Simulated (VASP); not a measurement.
The system is SrNb.

```
Sr Nb
1.0
    -2.64762    2.64762    3.44193
     2.64762   -2.64762    3.44193
     2.64762    2.64762   -3.44193
Sr Nb
2 2
Cartesian
  2.6476 0.0000 1.7210
  0.0000 0.0000 3.4419
  0.0000 2.6476 1.7210
  0.0000 0.0000 0.0000
```

The cell was generated, and may not be a known phase.

- Program: VASP 6.6.1
- Task: relaxation of cell and atoms
- Functional: PBE
- Potentials or basis: VASP PAW PBE potentials, release 64 (Sr_sv, Nb_sv)
- Cutoff: 600 eV
- k mesh: 5 × 5 × 5
- Occupations: gaussian, width 0.2 eV
- Spin: no spin polarisation

At the start: pressure 5.3 GPa; volume 24.13 Å³/atom.

Task: Where does the relaxation end?

Result: Over 5 steps the energy falls by 42.0 meV/atom and the volume is 26.35 Å³/atom (+9.2 %); space group I4_1/amd (No. 141, to 0.1 Å) before and after.

The path:
```
step  energy change (eV)  largest force (eV/Å)  pressure (GPa)  volume (Å³)
   1              0.0000                0.0000            5.30        96.51
   2             -0.1427                0.0000           -1.14       108.09
   3             -0.1499                0.0000           -0.12       105.83
   4             -0.1565                0.0000           -0.09       105.74
   5             -0.1681                0.0000            0.06       105.40
```

Final structure:
```cif
data_structure
_symmetry_space_group_name_H-M 'P 1'
_symmetry_Int_Tables_number 1
_cell_length_a 5.2801
_cell_length_b 5.2801
_cell_length_c 5.2801
_cell_angle_alpha 119.141
_cell_angle_beta 119.141
_cell_angle_gamma 91.494
_cell_volume 105.40
loop_
_atom_site_label
_atom_site_type_symbol
_atom_site_fract_x
_atom_site_fract_y
_atom_site_fract_z
_atom_site_occupancy
Sr1 Sr 0.25000 0.75000 0.50000 1
Sr2 Sr 0.50000 0.50000 0.00000 1
Nb1 Nb 0.75000 0.25000 0.50000 1
Nb2 Nb 0.00000 0.00000 0.00000 1
```

The PBE cell relaxation behind this (4 atoms in its input) took 5.4 min of wall time on one MPI rank of Intel Xeon Platinum 8259CL (Skylake/Cascade Lake). Launch command: `mpirun -np 1 vasp_std > vasp.out`. The host was shared with other jobs, which can slow a run.
